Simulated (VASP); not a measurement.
# BaTiO3 (P4mm) in VASP: further runs

The runs below take BaTiO3 through single point, with b88 exchange, pbe correlation, PBEsol.

Program: VASP 6.6.1. These are calculated values, not measurements. Logs are shortened: lines on timing, memory, paths and dates and some standing lists are left out, and cuts for length are marked.

### 1 The cell of the first run

The structure is tetragonal, space group P4mm (No. 99). Conventional cell: a = 4.000 Å, b = 4.000 Å, c = 4.018 Å, α = 90.00°, β = 90.00°, γ = 90.00°. Within 3.7 Å of Ba (site symmetry 4mm) lie 12 O at 2.79 to 2.88 Å and 8 Ti at 3.45 to 3.49 Å. Within 2.5 Å of Ti (site symmetry 4mm) lie 6 O at 1.89 to 2.13 Å. Within 2.9 Å of O (site symmetry 2mm) lie 2 Ti at 2.00 Å and 4 Ba at 2.79 to 2.88 Å and 8 O at 2.83 to 2.84 Å. Within 2.5 Å of O (site symmetry 4mm) lie 2 Ti at 1.89 to 2.13 Å.

### 2 Single point, b88 exchange, pbe correlation

Contents of INCAR:

```
PREC     = Accurate       # precision mode
ENCUT    = 1340           # plane-wave cutoff, eV
EDIFF    = 1E-6           # SCF threshold, eV
ISMEAR   = -1             # smearing method
SIGMA    = 0.05           # smearing width, eV
LREAL    = F              # projectors in reciprocal space
LASPH    = T              # aspherical terms in the spheres
NELM     = 120            # most SCF steps
ALGO     = Normal         # electronic algorithm
ISIF     = 2              # what is computed and relaxed
LWAVE    = F              # write WAVECAR
LCHARG   = F              # write CHGCAR
GGA      = LIBXC          # functional
LIBXC1   = GGA_X_B88    
LIBXC2   = GGA_C_PBE    
NBANDS   = 28             # bands
GGA_COMPAT= F
```

Contents of KPOINTS:

```
Automatic mesh
0
Gamma
  7 7 7
```

Contents of POSCAR:

```
BaTiO3
1.0
    3.9998000000      0.0000000000      0.0000000000
    0.0000000000      3.9998000000      0.0000000000
    0.0000000000      0.0000000000      4.0180000000
Ba Ti O
1 1 3
Direct
    0.0000000000      0.0000000000      0.0000000000
    0.5000000000      0.5000000000      0.4900000000
    0.0000000000      0.5000000000      0.5170000000
    0.5000000000      0.0000000000      0.5170000000
    0.5000000000      0.5000000000      0.0190000000
```

Potentials or basis: VASP PAW PBE potentials, release 64 (Ba_sv, Ti_sv, O_h).

Launch:

```
$ cat potpaw_PBE.64/Ba_sv/POTCAR potpaw_PBE.64/Ti_sv/POTCAR potpaw_PBE.64/O_h/POTCAR > POTCAR
$ mpirun -np 1 vasp_std > vasp.out
```

OUTCAR:

```text
PREC = Accurate
   ENCUT = 1340
   EDIFF = 1E-6
   ISMEAR = -1
   LREAL = F
   LASPH = T
   NELM = 120
   ISIF = 2
   GGA = LIBXC

 ion  position               nearest neighbor table
   1  0.000  0.000  0.000-   3 2.79   4 2.79   3 2.79   4 2.79   5 2.83   5 2.83   5 2.83   5 2.83
                             4 2.88   3 2.88   4 2.88   3 2.88   2 3.45   2 3.45   2 3.45   2 3.45
   2  0.500  0.500  0.490-   5 1.89   4 2.00   3 2.00   4 2.00   3 2.00   5 2.13   1 3.45   1 3.45
                             1 3.45   1 3.45   1 3.49   1 3.49   1 3.49   1 3.49
   3  0.000  0.500  0.517-   2 2.00   2 2.00   1 2.79   1 2.79   1 2.88   1 2.88
   4  0.500  0.000  0.517-   2 2.00   2 2.00   1 2.79   1 2.79   1 2.88   1 2.88
   5  0.500  0.500  0.019-   2 1.89   2 2.13   1 2.83   1 2.83   1 2.83   1 2.83

  LATTYP: Found a simple tetragonal cell.
 ALAT       =     3.9998000000
 C/A-ratio  =     1.0045502275

  Lattice vectors:

 A1 = (   3.9998000000,   0.0000000000,   0.0000000000)
 A2 = (   0.0000000000,   3.9998000000,   0.0000000000)
 A3 = (   0.0000000000,   0.0000000000,   4.0180000000)

Analysis of symmetry for initial positions (statically):
=====================================================================
 Subroutine PRICEL returns:
 Original cell was already a primitive cell.

 Routine SETGRP: Setting up the symmetry group for a
 simple tetragonal supercell.

 Subroutine GETGRP returns: Found  8 space group operations
 (whereof  8 operations were pure point group operations)
 out of a pool of 16 trial point group operations.

The static configuration has the point symmetry C_4v.

Analysis of symmetry for dynamics (positions and initial velocities):
=====================================================================
 Subroutine PRICEL returns:
 Original cell was already a primitive cell.

 Routine SETGRP: Setting up the symmetry group for a
 simple tetragonal supercell.

 Subroutine GETGRP returns: Found  8 space group operations
 (whereof  8 operations were pure point group operations)
 out of a pool of 16 trial point group operations.

The dynamic configuration has the point symmetry C_4v.

 Subroutine INISYM returns: Found  8 space group operations
 (whereof  8 operations are pure point group operations),
 and found     1 'primitive' translations

----------------------------------------------------------------------------------------

                                     Primitive cell

  volume of cell :      64.2816

  direct lattice vectors                    reciprocal lattice vectors
[... 95 lines left out ...]
   EDIFFG = 0.1E-04   stopping-criterion for IOM
   NSW    =      0    number of steps for IOM
   IBRION =     -1    ionic relax: 0-MD 1-quasi-New 2-CG
   NFREE  =      0    steps in history (QN), initial steepest desc. (CG)
   ISIF   =      2    stress and relaxation
   ISYM   =      2    0-nonsym 1-usesym 2-fastsym
   POTIM  = 0.5000    time-step for ionic-motion
   TEBEG  =    0.0;   TEEND  =   0.0 temperature during run
   PSTRESS=    0.0 pullay stress
   NELECT =      40.0000    total number of electrons
   NUPDOWN=      -1.0000    fix difference up-down
   EMIN   =  10.00;   EMAX   =-10.00  energy-range for DOS
   EFERMI =   0.00;   METHOD = LEGACY
   ISMEAR =    -1;   SIGMA  =   0.05  broadening in eV -4-tet -1-fermi 0-gaus
   EFERMI_NEDOS =   21; number of points for ismear=-14 and -15
   IALGO  =     38    algorithm
   IMIX   =      4    mixing-type and parameters
     AMIX     =   0.40;   BMIX     =  1.00
     AMIX_MAG =   1.60;   BMIX_MAG =  1.00
  volume/ion in A,a.u.               =      12.86        86.76
  Fermi-wavevector in a.u.,A,eV,Ry     =   1.397653  2.641181 26.578078  1.953434
  Thomas-Fermi vector in A             =   2.520888
   LORBIT       =      0    0 simple, 1 ext, 2 COOP (PROOUT), +10 PAW based schemes
   GGA     = LIBXC    functional components
   LHFCALC =     F    Hartree Fock is set to
   AEXX    =    0.0000 exact exchange contribution
   IVDW    =     0    specifies the selected vdW correction
   LEPSILON=     F    determine dielectric tensor
   LRPA    =     F    only Hartree local field effects (RPA)
 non-spin polarized calculation
  energy-cutoff  :     1340.00
  volume of cell :       64.28
 maximum number of plane-waves:      7177
 NGX is ok and might be reduce to    48

 number of electron      40.0000000 magnetization

 Free energy of the ion-electron system (eV)
  ---------------------------------------------------
  ext. energy  EPLUGINS =         0.00000000
  ---------------------------------------------------
  free energy    TOTEN  =       -39.39632509 eV

  energy without entropy =      -39.39632509  energy(sigma->0) =      -39.39632509

 E-fermi :   5.0433     XC(G=0): -11.2846

 val. band max:        4.0453634190   @ k =   0.4286   0.4286   0.4286
 cond. band min:       5.9175579269   @ k =   0.0000   0.0000   0.0000
 fundamental gap:      1.8721945079
 Fermi energy:         5.0432808023

 k-point     1 :       0.0000    0.0000    0.0000
  band No.  band energies     occupation
      1     -52.4468      2.00000
      2     -28.7070      2.00000
      3     -28.6771      2.00000
      4     -28.6771      2.00000
      5     -20.7332      2.00000
      6     -12.7724      2.00000
[... 733 lines left out ...]
     27      12.5457      0.00000
     28      13.0095      0.00000

 [... further k-points ...]

------------------------ aborting loop because EDIFF is reached ----------------------------------------

  FORCE on cell =-STRESS in cart. coord.  units (eV):
  Direction    XX          YY          ZZ          XY          YZ          ZX
  --------------------------------------------------------------------------------------
  -------------------------------------------------------------------------------------
  Total        1.3230216      1.3230216      1.6834851      0.0000000      0.0000000      0.0000000
  in kB       32.9754735     32.9754735     41.9597978      0.0000000      0.0000000      0.0000000
  external PRESSURE =      35.9702483 kB  Pullay stress =       0.0000000 kB

 VOLUME and BASIS-vectors are now :
 -----------------------------------------------------------------------------
  energy-cutoff  :     1340.00
  volume of cell :       64.28
      direct lattice vectors                 reciprocal lattice vectors
     3.999800000  0.000000000  0.000000000     0.250012501  0.000000000  0.000000000
     0.000000000  3.999800000  0.000000000     0.000000000  0.250012501  0.000000000
     0.000000000  0.000000000  4.018000000     0.000000000  0.000000000  0.248880040

 POSITION                                       TOTAL-FORCE (eV/Angst)
 -----------------------------------------------------------------------------------
      0.00000      0.00000      0.00000        -0.000000      0.000000      0.073753
      1.99990      1.99990      1.96882        -0.000000     -0.000000     -0.139062
      0.00000      1.99990      2.07731         0.000000      0.000000     -0.117903
      1.99990      0.00000      2.07731        -0.000000      0.000000     -0.117903
      1.99990      1.99990      0.07634        -0.000000     -0.000000      0.301114
 -----------------------------------------------------------------------------------
    total drift:                                0.000000      0.000000     -0.000381

  FREE ENERGIE OF THE ION-ELECTRON SYSTEM (eV)
  ---------------------------------------------------
  free  energy   TOTEN  =       -39.3963250908 eV

  energy  without entropy=      -39.3963250901  energy(sigma->0) =      -39.39632509
```

It took 3.8 min on 1 thread of Intel Xeon Platinum 8259CL at 2.50GHz (Skylake/Cascade Lake), shared host; peak memory 0.53 GiB.

What came out:

```yaml
Free_energy: -39.3963 eV
Pressure: 3.6 GPa
Largest_force: 0.301 eV/Å
Band_gap_on_the_k_mesh: 1.87 eV (least direct gap 2.07 eV)
```

Forces on the atoms (eV/Å):
```
Ba   0.000  0.000  0.074
Ti   0.000  0.000 -0.139
O    0.000  0.000 -0.118
O    0.000  0.000 -0.118
O    0.000  0.000  0.301
```

Levels at points of the mesh, in eV from the valence-band top:
```tsv
k point	band 16	band 17	band 18	band 19	band 20	band 21	band 22	band 23	band 24	band 25
(0.00, 0.00, 0.00)	-1.13	-1.04	-0.21	-0.19	-0.19	1.87	2.09	2.09	4.05	4.15
```

Caveat: the cell stands under pressure; the PAW data sets were made with another functional, which shifts forces and pressure a little; spin-orbit coupling is left out, which moves the levels of the heavy elements.

### 3 Single point, PBEsol

This run uses another cell than the first one, of 12.65 Å³/atom.

Contents of INCAR:

```
PREC = Accurate
ENCUT = 1340
EDIFF = 1E-6
ISMEAR = -1
SIGMA = 0.05
LREAL = F
LASPH = T
NELM = 120
ALGO = Normal
ISIF = 2
LWAVE = F
LCHARG = F
GGA = PS
NBANDS = 28
GGA_COMPAT = F
```

KPOINTS is that of step 2.

Contents of POSCAR:

```
BaTiO3
1.0
    3.9555936878      0.0000000000      0.0000000000
    0.0000000000      3.9555936878      0.0000000000
    0.0000000000      0.0000000000      4.0433881348
Ba Ti O
1 1 3
Direct
    0.0000000000      0.0000000000     -0.0018746643
    0.5000000000      0.5000000000      0.4829250614
    0.0000000000      0.5000000000      0.5170861114
    0.5000000000      0.0000000000      0.5170861114
    0.5000000000      0.5000000000      0.0277773801
```

Potentials or basis: VASP PAW PBE potentials, release 64 (Ba_sv, Ti_sv, O_h).

Launch:

```
$ cat potpaw_PBE.64/Ba_sv/POTCAR potpaw_PBE.64/Ti_sv/POTCAR potpaw_PBE.64/O_h/POTCAR > POTCAR
$ mpirun -np 1 vasp_std > vasp.out
```

Wall time 5.6 min (1 thread of Intel Xeon Platinum 8259CL at 2.50GHz (Skylake/Cascade Lake), shared host); peak memory 0.52 GiB.

The run converged. Its results:

```yaml
Free_energy: -42.0219 eV
Pressure: 1.8 GPa
Largest_force: 0.038 eV/Å
Band_gap_on_the_k_mesh: 1.90 eV (least direct gap 2.19 eV)
```

Forces on the atoms (eV/Å):
```
Ba   0.000  0.000  0.038
Ti   0.000  0.000  0.022
O    0.000  0.000 -0.016
O    0.000  0.000 -0.016
O    0.000  0.000 -0.027
```

Levels at points of the mesh, in eV from the valence-band top:
```
           k point  band 16  band 17  band 18  band 19  band 20  band 21  band 22  band 23  band 24  band 25
(0.00, 0.00, 0.00)    -1.34    -1.16    -0.38    -0.29    -0.29     1.90     2.28     2.28     4.33     4.44
```

Caveat: the PAW data sets were made with another functional, which shifts forces and pressure a little; spin-orbit coupling is left out, which moves the levels of the heavy elements.
